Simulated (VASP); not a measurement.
Write the native input for VASP 6.6.1 that does the following.

```
Task                   : single point
Functional             : LDA
Potentials or basis    : VASP PAW LDA potentials, release 64 (Al, Ga_d, N)
Cutoff                 : 600 eV
k mesh                 : 7 × 7 × 2
Occupations            : gaussian, width 0.05 eV
Spin                   : no spin polarisation
Dipole correction      : no
Further INCAR settings : ALGO = Normal; EDIFF = 1e-06; NBANDS = 51
```

The structure of AlGaN2 lies in POSCAR:

```
AlGaN2
1.0
   -3.1152864692      0.0000000000      0.0000000000
    0.0000000000     -3.1152864692      0.0000000000
    0.0000000000     -0.6230572938     13.1529905387
Al Ga N
3 3 6
Direct
    0.5000000000      0.4753266667      0.1233666667
    0.5000000000      0.4086600000      0.4567000000
    0.5000000000      0.3419933333      0.7900333333
    1.0000000000      0.9419933333      0.2900333333
    1.0000000000      0.8753266667      0.6233666667
    1.0000000000      0.8086600000      0.9567000000
    0.5000000000      0.9593232450      0.2033837749
    0.5000000000      0.8926565784      0.5367171082
    0.5000000000      0.8259899117      0.8700504416
    0.0000000000      0.4913300883      0.0433495584
    0.0000000000      0.4246634216      0.3766828918
    0.0000000000      0.3579967550      0.7100162251
```

This cell differs from its parent crystal: the part above a cut slid along it.

One way to write it, as run:

INCAR

```
ALGO = Normal
EDIFF = 1E-6
ENCUT = 600
GGA = CA
GGA_COMPAT = False
ISIF = 2
ISMEAR = 0
LASPH = True
LCHARG = False
LREAL = False
LWAVE = False
NBANDS = 51
NELM = 120
PREC = Accurate
SIGMA = 0.05
```

KPOINTS

```
k-points
0
Gamma
  7 7 2
```

Potentials or basis: VASP PAW LDA potentials, release 64 (Al, Ga_d, N).

The run is started by

```sh
$ cat potpaw_LDA.64/Al/POTCAR potpaw_LDA.64/Ga_d/POTCAR potpaw_LDA.64/N/POTCAR > POTCAR
$ mpirun -np 1 vasp_std > vasp.out
```

It gave:

```
Pressure               : 11.9 GPa
Largest force          : 18.347 eV/Å
Band gap on the k mesh : 2.88 eV
```

Caveat: the cell differs from its parent crystal (the part above a cut slid along it); the stress differs along the axes, from 0 to 22 GPa; forces of over 1 eV/Å act on the atoms, so gaps and moduli don't describe the material at rest.

It took 3.5 min on 1 thread of Oxide Virtual Turin-like Processor (shared host), peak memory 0.32 GiB.
